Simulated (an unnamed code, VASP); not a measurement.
# SiHgRh: VASP beside the unnamed code

```
Si Hg Rh
1.0
     4.46335    0.00000    0.00000
    -2.23167    3.86537    0.00000
     0.00000    0.00000    2.86630
Si Hg Rh
1 1 1
Cartesian
  0.0000 2.5769 1.4331
  0.0000 0.0000 1.4331
  2.2317 1.2885 0.0000
```

Change from the starting cell: species swapped into the CeNiAs type (P-6m2, No. 187).

Alike in both runs: functional PBE; k mesh 12 × 12 × 16; occupations gaussian, width 0.1 eV; no spin polarisation.

The unnamed code relaxed the structure, and its values are those at the end. VASP's run is a single point on that final structure, the one shown.

|  | VASP | unnamed code |
| --- | --- | --- |
| version | VASP 6.6.1 | unnamed code |
| potentials or method | VASP PAW PBE potentials, release 64 (Si, Hg, Rh_pv) | scalar-relativistic, plane waves, PAW |
| plane-wave cutoff (eV) | 520 | 420 |
| valence electrons in the cell | 31 | 41 |

|  | VASP | unnamed code | unnamed code less VASP |
| --- | --- | --- | --- |
| gap on the k mesh at the Fermi level (eV) | none | none | - |
| pressure (GPa) | 0.7 | 0.0 | -0.71 |

A gap of «none» marks a metal or a gap that the smearing closes. VASP's potentials hold 31 valence electrons a cell and the unnamed code's 41, so a difference there can come from the potentials and not from the codes.

Spin-orbit coupling is off throughout.

Time and hardware:

- unnamed code: 113 s of wall time on 1 thread of an Arm Neoverse V2, started by `dft run input.yaml --threads 1 --pin off --max-ram 2560MiB --backend cpu --events-out ev --progress --plain --runs-dir out`.

Each run was timed once on a host shared with other jobs, which can slow it. The unnamed code's time covers its whole relaxation, of 5 steps. The unnamed code was a development build.
